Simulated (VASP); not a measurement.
**PdPt: single point with LDA**

PdPt:

```
Pd Pt
1.0
     1.38340    0.79871    4.56037
    -1.38340    0.79871    4.56037
     0.00000   -1.59741    4.56037
Pd Pt
1 1
Direct
  0.00000 0.00000 0.00000
  0.50000 0.50000 0.50000
```

```json
{
 "Program": "VASP 6.6.1",
 "Task": "single point",
 "Functional": "LDA",
 "Potentials or basis": "VASP PAW LDA potentials, release 64 (Pd, Pt)",
 "Cutoff": "520 eV",
 "k mesh": "12 × 12 × 12",
 "Occupations": "fermi-dirac, width 0.03 eV",
 "Spin": "collinear spin",
 "Starting moments": "[0.4, 0.4] μB",
 "Fixed moment": "0.8 μB"
}
```

- Pressure: -10.1 GPa
- Net moment: 0.80 μB per cell
- Site moments: Pd +0.41; Pt +0.38 μB
- Valence electrons inside the program's atomic spheres: Pd 9.45; Pt 9.23

Stress tensor (GPa, compression positive):
```
 -9.92   0.00   0.00
  0.00  -9.92   0.00
  0.00   0.00 -10.31
```

It took 6.3 min on 1 thread of Intel(R) Xeon(R) Platinum 8559C (Emerald Rapids), on a shared host, peak memory 0.32 GiB.

Caveat: the cell stands under tension; the total moment is fixed, so each spin has its own Fermi level and the state may be an excited one.
